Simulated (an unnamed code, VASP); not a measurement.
**S: VASP beside the unnamed code**

```xyz
2
Lattice="3.5033 0.0000 0.0000 -1.7517 3.0339 0.0000 0.0000 0.0000 5.6860" Properties=species:S:1:pos:R:3 pbc="T T T"
S     0.0000    2.0226    1.4215
S     1.7517    1.0113    4.2645
```

Alike in both runs: task relaxation of cell and atoms; functional r2SCAN; k mesh 6 × 6 × 4; occupations gaussian, width 0.1 eV; no spin polarisation.

|  | VASP | unnamed code |
| --- | --- | --- |
| version | VASP 6.6.1 | unnamed code |
| potentials or method | VASP PAW PBE potentials, release 64 (S), cutoff 600 eV | scalar-relativistic, plane waves, PAW |
| valence electrons in the cell | 12 | 12 |

```tsv
	VASP	unnamed code	unnamed code less VASP
gap on the k mesh at the Fermi level, each at its own relaxed structure (eV)	none	none	-
relaxed volume (Å³/atom)	16.55	16.61	+0.064
relaxed length of the cell vector where the two differ most in proportion (Å)	3.264	3.269	+0.0051
```

VASP's potentials were made for PBE, not for r2SCAN. A gap of «none» marks a metal or a gap that the smearing closes.

Noted on VASP's run: the volume moved by over 15 %.
